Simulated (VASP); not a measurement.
Write the native input for VASP 6.6.1 that does the following.

| Item | Value |
| --- | --- |
| Task | single point |
| Functional | PBEsol |
| Potentials or basis | VASP PAW PBE potentials, release 64 (Te, W_sv) |
| Cutoff | 400 eV |
| k mesh | 12 × 12 × 1 |
| Occupations | gaussian, width 0.04 eV |
| Spin | no spin polarisation |
| Dipole correction | yes |
| Further INCAR settings | ALGO = Normal; EDIFF = 1e-06; NBANDS = 20; NELMDL = -8 |

The structure of Te2W lies in POSCAR:

```
Te2W
1.0
    3.4362587075      0.0000000000      0.0000000000
   -1.7181293537      2.9758873346      0.0000000000
    0.0000000000      0.0000000000     25.1800000000
Te W
2 1
Direct
    0.6666666667      0.3333333333      0.3007827630
    0.6666666667      0.3333333333      0.4464627731
    0.3333333333      0.6666666667      0.3734983059
```

These files were run (other wordings do the same):

INCAR

```
SYSTEM = Te2W
PREC = Accurate
ENCUT = 400
EDIFF = 1E-6
ISMEAR = 0
SIGMA = 0.04
LREAL = .FALSE.
LASPH = .TRUE.
NELM = 120
ALGO = Normal
ISIF = 2
LWAVE = .FALSE.
LCHARG = .FALSE.
LDIPOL = .TRUE.
IDIPOL = 3
DIPOL = 0.5 0.5 0.374
GGA = PS
NBANDS = 20
GGA_COMPAT = .FALSE.
NELMDL = -8
```

KPOINTS

```
Automatic mesh
0
G
  12 12 1
  0 0 0
```

Potentials or basis: VASP PAW PBE potentials, release 64 (Te, W_sv).

The run is started by

```sh
$ cat potpaw_PBE.64/Te/POTCAR potpaw_PBE.64/W_sv/POTCAR > POTCAR
$ mpirun -np 1 vasp_std > vasp.out
```

It gave:

The largest force is 0.098 eV/Å and the band gap on the k mesh is 1.29 eV (least direct gap 1.42 eV).

Caveat: the PAW data sets were made with another functional, which shifts forces and pressure a little; spin-orbit coupling is left out, which moves the levels of the heavy elements.

Wall time 2.2 min on 1 thread of Intel(R) Xeon(R) Processor (Emerald Rapids) (shared host), peak memory 0.32 GiB.
